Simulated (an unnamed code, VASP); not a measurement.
**AlAs in VASP and in the unnamed code**

The input INCAR:

```
  AGGAC = 0.0
  ALDAC = 0.0
  ALGO = Normal
  EDIFF = 1E-6
  ENCUT = 500
  GGA = PE
  GGA_COMPAT = False
  ISIF = 2
  ISMEAR = -1
  LASPH = True
  LCHARG = True
  LELF = True
  LREAL = False
  LVHAR = True
  LWAVE = False
  NBANDS = 11
  NELM = 120
  PREC = Accurate
  SIGMA = 0.05
```

Contents of KPOINTS:

```
k-points
0
Gamma
  8 8 8
```

File POSCAR:

```
AlAs
1.0
    0.0000000000      2.8676463766      2.8676463766
    2.8676463766      0.0000000000      2.8676463766
    2.8676463766      2.8676463766      0.0000000000
As Al
1 1
Direct
    0.7500000000      0.7500000000      0.7500000000
    0.0000000000      0.0000000000      0.0000000000
```

File input.yaml:

```yaml
crystal:
  lattice:
    - [0.0, 2.8676463766, 2.8676463766]
    - [2.8676463766, 0.0, 2.8676463766]
    - [2.8676463766, 2.8676463766, 0.0]
  atoms:
    - { symbol: As, position: [0.75, 0.75, 0.75] }
    - { symbol: Al, position: [0.0, 0.0, 0.0] }
hamiltonian:
  xc: { exchange: pbe, correlation: none }
  pseudopotentials: { kind: paw }
kpoints:
  mp_grid: { grid: [8, 8, 8] }
scf:
  occupations: { method: fermi_dirac, width: 0.05 }
output:
  forces: true
  stress: true
  eigenvalues: true
```

Alike in both runs: task single point; functional PBE exchange alone; k mesh 8 × 8 × 8; occupations fermi-dirac, width 0.05 eV; no spin polarisation.

|  | VASP | unnamed code |
| --- | --- | --- |
| version | VASP 6.6.1 | unnamed code |
| potentials or method | VASP PAW PBE potentials, release 64 (As, Al) | unnamed-code PAW |
| plane-wave cutoff (eV) | 500 | 420 |
| valence electrons in the cell | 8 | 18 |

|  | VASP | unnamed code | unnamed code less VASP |
| --- | --- | --- | --- |
| gap on the k mesh at the Fermi level (eV) | 1.72 | 1.74 | +0.015 |
| least direct gap on the mesh (eV) | 1.85 | 1.84 | -0.008 |
| pressure (GPa) | 7.4 | 7.1 | -0.35 |

VASP's potentials were made for PBE, not for PBE exchange alone. With one functional, cell and mesh, what is left measures potentials, basis and numerics. VASP's potentials hold 8 valence electrons a cell and the unnamed code's 18, so a difference there can come from the potentials and not from the codes.

How long it took:

|  | VASP | unnamed code |
| --- | --- | --- |
| wall time | not given | 0.52 s |
| run on | 1 core | 2 threads |
| processor | AMD EPYC 7R13 | Intel Xeon Platinum 8581C (Emerald Rapids) |
| launch command | `mpirun -np 1 vasp_std > vasp.out` | `dft run input.yaml --threads 2 --pin off --max-ram 5120MiB --backend cpu --events-out ev --progress --plain --runs-dir out` |

Each run was timed once on a shared host, so it is rough. A time includes anything else that the run computed. The unnamed code was a development build.
